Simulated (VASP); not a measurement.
# Ru (P6_3/mmc) in VASP: notebook

Runs on Ru. Level: PBE. Tasks: single point.

Everything below comes from runs of VASP 6.6.1. Logs are shortened: lines on timing, memory, paths and dates and some standing lists are left out, and cuts for length are marked.

### Step 1. The cell of the first run

Symmetry: P6_3/mmc, No. 194, hexagonal system. The conventional cell has a = 2.529 Å, b = 2.529 Å, c = 3.953 Å, α = 90.00°, β = 90.00°, γ = 120.00°. Within 3.2 Å of Ru (site symmetry -6m2) lie 12 Ru at 2.46 to 2.53 Å.

### Step 2. Single point, PBE

INCAR reads:

```
SYSTEM = Ru
PREC = Accurate ; ENCUT = 520
EDIFF = 1E-6 ; ISMEAR = 0
SIGMA = 0.15 ; LREAL = .FALSE.
LASPH = .TRUE. ; NELM = 60
ALGO = Normal ; ISIF = 2
LWAVE = .FALSE. ; LCHARG = .FALSE.
GGA = PE ; NBANDS = 21
```

KPOINTS reads:

```
regular mesh
0
G
  18 18 10
  0 0 0
```

POSCAR reads:

```
Ru
1.0
    2.5294000000      0.0000000000      0.0000000000
   -1.2647000000      2.1905246563      0.0000000000
    0.0000000000      0.0000000000      3.9529000000
Ru
2
Direct
    0.3333333333      0.6666666667      0.2500000000
    0.6666666667      0.3333333333      0.7500000000
```

Potentials or basis: VASP PAW PBE potentials, release 64 (Ru_pv).

On the command line:

```sh
cat potpaw_PBE.64/Ru_pv/POTCAR > POTCAR
mpirun -np 1 vasp_std > vasp.out
```

OUTCAR:

```text
SYSTEM = Ru
   PREC = Accurate
   ENCUT = 520
   EDIFF = 1E-6
   ISMEAR = 0
   LREAL = .FALSE.
   LASPH = .TRUE.
   NELM = 60
   ISIF = 2
   GGA = PE

 ion  position               nearest neighbor table
   1  0.333  0.667  0.250-   2 2.46   2 2.46   2 2.46   2 2.46   2 2.46   2 2.46
   2  0.667  0.333  0.750-   1 2.46   1 2.46   1 2.46   1 2.46   1 2.46   1 2.46

  LATTYP: Found a hexagonal cell.
 ALAT       =     2.5294000000
 C/A-ratio  =     1.5627816874

  Lattice vectors:

 A1 = (   2.5294000000,   0.0000000000,   0.0000000000)
 A2 = (  -1.2647000000,   2.1905246563,   0.0000000000)
 A3 = (   0.0000000000,   0.0000000000,   3.9529000000)

Analysis of symmetry for initial positions (statically):
=====================================================================
 Subroutine PRICEL returns:
 Original cell was already a primitive cell.

 Routine SETGRP: Setting up the symmetry group for a
 hexagonal supercell.

 Subroutine GETGRP returns: Found 24 space group operations
 (whereof 12 operations were pure point group operations)
 out of a pool of 24 trial point group operations.

The static configuration has the point symmetry D_3d.
 The point group associated with its full space group is D_6h.

Analysis of symmetry for dynamics (positions and initial velocities):
=====================================================================
 Subroutine PRICEL returns:
 Original cell was already a primitive cell.

 Routine SETGRP: Setting up the symmetry group for a
 hexagonal supercell.

 Subroutine GETGRP returns: Found 24 space group operations
 (whereof 12 operations were pure point group operations)
 out of a pool of 24 trial point group operations.

The dynamic configuration has the point symmetry D_3d.
 The point group associated with its full space group is D_6h.

 Subroutine INISYM returns: Found 24 space group operations
 (whereof 12 operations are pure point group operations),
 and found     1 'primitive' translations

----------------------------------------------------------------------------------------

                                     Primitive cell

  volume of cell :      21.9019

  direct lattice vectors                    reciprocal lattice vectors
     2.529400000  0.000000000  0.000000000     0.395350676  0.228255819  0.000000000
    -1.264700000  2.190524656  0.000000000     0.000000000  0.456511638  0.000000000
     0.000000000  0.000000000  3.952900000     0.000000000  0.000000000  0.252978826

  length of vectors
     2.529400000  2.529400000  3.952900000     0.456511638  0.456511638  0.252978826

  position of ions in fractional coordinates (direct lattice)
     0.333333333  0.666666667  0.250000000
     0.666666667  0.333333333  0.750000000

  ion indices of the primitive-cell ions
   primitive index   ion index
                 1           1
                 2           2

----------------------------------------------------------------------------------------

 KPOINTS: regular mesh

Automatic generation of k-mesh.
 Grid dimensions read from file:
 generate k-points for:   18   18   10

 Generating k-lattice:

  Cartesian coordinates                     Fractional coordinates (reciprocal lattice)
     0.021963926  0.012680879  0.000000000     0.055555556 -0.000000000  0.000000000
     0.000000000  0.025361758  0.000000000     0.000000000  0.055555556  0.000000000
     0.000000000  0.000000000  0.025297883     0.000000000  0.000000000  0.100000000

  Length of vectors
     0.025361758  0.025361758  0.025297883

  Shift w.r.t. Gamma in fractional coordinates (k-lattice)
     0.000000000  0.000000000  0.000000000

 Subroutine IBZKPT returns following result:
 ===========================================

 Found    222 irreducible k-points:

 Following reciprocal coordinates:
            Coordinates               Weight
  0.000000  0.000000  0.000000      1.000000
  0.055556  0.000000  0.000000      6.000000
  0.111111  0.000000  0.000000      6.000000
  0.166667  0.000000  0.000000      6.000000
  0.222222  0.000000  0.000000      6.000000
  0.277778 -0.000000  0.000000      6.000000
[... 16 lines left out ...]
  0.333333  0.111111  0.000000     12.000000
  0.388889  0.111111  0.000000     12.000000
 [... further k-points ...]
   k-points           NKPTS =    222   k-points in BZ     NKDIM =    222   number of bands    NBANDS=     21
   number of dos      NEDOS =    301   number of ions     NIONS =      2
   total plane-waves  NPLWV =  12000
   dimension x,y,z NGX =    20 NGY =   20 NGZ =   30
   dimension x,y,z NGXF=    40 NGYF=   40 NGZF=   60
   ions per type =               2
   NGX,Y,Z   is equivalent  to a cutoff of  13.15, 13.15, 12.62 a.u.
   NGXF,Y,Z  is equivalent  to a cutoff of  26.29, 26.29, 25.23 a.u.
 SYSTEM =  Ru
   PREC   = accura    normal or accurate (medium, high low for compatibility)
   ISTART =      0    job   : 0-new  1-cont  2-samecut
   ICHARG =      2    charge: 1-file 2-atom 10-const
   ISPIN  =      1    spin polarized calculation?
   LNONCOLLINEAR =      F non collinear calculations
   LSORBIT =      F    spin-orbit coupling
   LASPH  =      T    aspherical Exc in radial PAW
   ENCUT  =  520.0 eV  38.22 Ry    6.18 a.u.   4.70  4.70  7.35*2*pi/ulx,y,z
   NELM   =     60;   NELMIN=  2; NELMDL= -5     # of ELM steps
   EDIFF  = 0.1E-05   stopping-criterion for ELM
   LREAL  =      F    real-space projection
   EDIFFG = 0.1E-04   stopping-criterion for IOM
   NSW    =      0    number of steps for IOM
   IBRION =     -1    ionic relax: 0-MD 1-quasi-New 2-CG
   NFREE  =      0    steps in history (QN), initial steepest desc. (CG)
   ISIF   =      2    stress and relaxation
   ISYM   =      2    0-nonsym 1-usesym 2-fastsym
   POTIM  = 0.5000    time-step for ionic-motion
   TEBEG  =    0.0;   TEEND  =   0.0 temperature during run
   PSTRESS=    0.0 pullay stress
   NELECT =      28.0000    total number of electrons
   NUPDOWN=      -1.0000    fix difference up-down
   EMIN   =  10.00;   EMAX   =-10.00  energy-range for DOS
   EFERMI =   0.00;   METHOD = LEGACY
   ISMEAR =     0;   SIGMA  =   0.15  broadening in eV -4-tet -1-fermi 0-gaus
   EFERMI_NEDOS =   21; number of points for ismear=-14 and -15
   IALGO  =     38    algorithm
   IMIX   =      4    mixing-type and parameters
     AMIX     =   0.40;   BMIX     =  1.00
     AMIX_MAG =   1.60;   BMIX_MAG =  1.00
  volume/ion in A,a.u.               =      10.95        73.90
  Fermi-wavevector in a.u.,A,eV,Ry     =   1.776780  3.357628 42.952878  3.156947
  Thomas-Fermi vector in A             =   2.842305
   LORBIT       =      0    0 simple, 1 ext, 2 COOP (PROOUT), +10 PAW based schemes
   GGA     = PE    functional components
   LHFCALC =     F    Hartree Fock is set to
   AEXX    =    0.0000 exact exchange contribution
   IVDW    =     0    specifies the selected vdW correction
   LEPSILON=     F    determine dielectric tensor
   LRPA    =     F    only Hartree local field effects (RPA)
 non-spin polarized calculation
 Gauss-broadening in eV      SIGMA  =   0.15
  energy-cutoff  :      520.00
  volume of cell :       21.90
 maximum number of plane-waves:       604
 NGX is ok and might be reduce to    20

 number of electron      27.9999990 magnetization

 Free energy of the ion-electron system (eV)
  ---------------------------------------------------
  ext. energy  EPLUGINS =         0.00000000
  ---------------------------------------------------
  free energy    TOTEN  =       -16.71409393 eV

  energy without entropy =      -16.69985940  energy(sigma->0) =      -16.70697667

 E-fermi :  17.1796     XC(G=0): -15.4944

 val. band max:       17.1772496925   @ k =   0.4444   0.0556   0.2000
 cond. band min:      17.1959276558   @ k =   0.2778   0.1667   0.0000
 fundamental gap:      0.0186779633
 Fermi energy:        17.1796019396

 k-point     1 :       0.0000    0.0000    0.0000
  band No.  band energies     occupation
      1     -27.5831      2.00000
      2     -25.7306      2.00000
      3     -25.7306      2.00000
      4     -25.3856      2.00000
      5     -25.3856      2.00000
      6     -25.2686      2.00000
[... 13 lines left out ...]
     20      27.4117      0.00000
     21      30.5541      0.00000

 k-point     2 :       0.0556    0.0000    0.0000
  band No.  band energies     occupation
      1     -27.5625      2.00000
      2     -25.7758      2.00000
      3     -25.7461      2.00000
      4     -25.4328      2.00000
      5     -25.3908      2.00000
      6     -25.2788      2.00000
[... 13 lines left out ...]
     20      27.4117      0.00000
     21      30.5576      0.00000

 k-point     3 :       0.1111    0.0000    0.0000
  band No.  band energies     occupation
      1     -27.5017      2.00000
      2     -25.9058      2.00000
      3     -25.7898      2.00000
      4     -25.5664      2.00000
      5     -25.4063      2.00000
      6     -25.3094      2.00000
[... 13 lines left out ...]
     20      27.4117      0.00000
     21      30.5237      0.00000

 k-point     4 :       0.1667    0.0000    0.0000
  band No.  band energies     occupation
      1     -27.4042      2.00000
      2     -26.1041      2.00000
      3     -25.8544      2.00000
      4     -25.7655      2.00000
      5     -25.4319      2.00000
      6     -25.3604      2.00000
[... 13 lines left out ...]
     20      27.4117      0.00000
     21      30.3829      0.00000

 k-point     5 :       0.2222    0.0000    0.0000
  band No.  band energies     occupation
      1     -27.2757      2.00000
      2     -26.3460      2.00000
      3     -26.0015      2.00000
      4     -25.9306      2.00000
      5     -25.4655      2.00000
      6     -25.4317      2.00000
[... 13 lines left out ...]
     20      27.4116      0.00000
     21      30.1277      0.00000
[... 382 lines left out ...]
     20      28.1940      0.00000
     21      29.8608      0.00000

 k-point    22 :       0.2778    0.1111    0.0000
  band No.  band energies     occupation
      1     -26.9139      2.00000
      2     -26.8115      2.00000
      3     -26.5286      2.00000
      4     -26.1031      2.00000
      5     -25.6588      2.00000
      6     -25.6412      2.00000
[... 13 lines left out ...]
     20      29.6168      0.00000
     21      29.7637      0.00000

 k-point    23 :       0.3333    0.1111    0.0000
  band No.  band energies     occupation
      1     -26.9922      2.00000
      2     -26.7562      2.00000
      3     -26.6434      2.00000
      4     -26.1980      2.00000
      5     -25.7719      2.00000
      6     -25.6803      2.00000
[... 13 lines left out ...]
     20      28.4476      0.00000
     21      30.3530      0.00000

 k-point    24 :       0.3889    0.1111    0.0000
  band No.  band energies     occupation
      1     -27.1091      2.00000
      2     -26.7179      2.00000
      3     -26.6274      2.00000
      4     -26.2588      2.00000
      5     -25.8715      2.00000
      6     -25.7058      2.00000
[... 13 lines left out ...]
     20      27.4117      0.00000
     21      30.5712      0.00000

 [... further k-points ...]
[... 5 lines left out ...]
  --------------------------------------------------------------------------------------
  -------------------------------------------------------------------------------------
  Total       16.1658367     16.1658367     18.5854540      0.0000000      0.0000000     -0.0000000
  in kB     1182.5711550   1182.5711550   1359.5721759      0.0000000      0.0000000     -0.0000000
  external PRESSURE =    1241.5714953 kB  Pullay stress =       0.0000000 kB

 VOLUME and BASIS-vectors are now :
 -----------------------------------------------------------------------------
  energy-cutoff  :      520.00
  volume of cell :       21.90
      direct lattice vectors                 reciprocal lattice vectors
     2.529400000  0.000000000  0.000000000     0.395350676  0.228255819  0.000000000
    -1.264700000  2.190524656  0.000000000     0.000000000  0.456511638  0.000000000
     0.000000000  0.000000000  3.952900000     0.000000000  0.000000000  0.252978826

 POSITION                                       TOTAL-FORCE (eV/Angst)
 -----------------------------------------------------------------------------------
     -0.00000      1.46035      0.98823         0.000000      0.000000      0.000000
      1.26470      0.73017      2.96468        -0.000000      0.000000      0.000000
 -----------------------------------------------------------------------------------
    total drift:                                0.000000     -0.000000      0.000000

  FREE ENERGIE OF THE ION-ELECTRON SYSTEM (eV)
  ---------------------------------------------------
  free  energy   TOTEN  =       -16.7140939312 eV

  energy  without entropy=      -16.6998594008  energy(sigma->0) =      -16.70697667
```

Wall time 30 s (1 thread of Intel Xeon 6975P-C (Granite Rapids), shared host); peak memory 0.19 GiB.

What came out:

- Free energy: -16.7141 eV
- Pressure: 124.2 GPa
- Band gap on the k mesh: zero (bands 14 and 15 overlap by 4.32 eV)

Levels at points of the mesh, in eV from the Fermi level:
| k point | band 10 | band 11 | band 12 | band 13 | band 14 | band 15 | band 16 | band 17 | band 18 | band 19 |
| --- | --- | --- | --- | --- | --- | --- | --- | --- | --- | --- |
| (0.00, 0.00, 0.00) | -3.63 | -3.18 | -2.62 | -2.62 | -2.05 | -2.05 | 1.59 | 1.59 | 1.94 | 10.23 |
| (0.50, 0.00, 0.00) | -4.27 | -2.58 | -2.11 | -1.89 | 1.94 | 2.58 | 2.82 | 5.46 | 7.94 | 10.23 |
| (0.00, 0.00, 0.50) | -3.87 | -3.87 | -3.87 | -3.25 | -3.25 | 0.81 | 0.81 | 0.81 | 0.81 | 10.23 |
| (0.50, 0.00, 0.50) | -6.13 | -1.54 | -1.54 | 0.68 | 0.68 | 2.33 | 2.33 | 4.45 | 4.45 | 10.23 |

Caveat: the stress differs along the axes, from 118 to 136 GPa.

(Part 1 of 2 ends here.)

The gap in the log of VASP goes by the Fermi energy; the results here count the filled bands.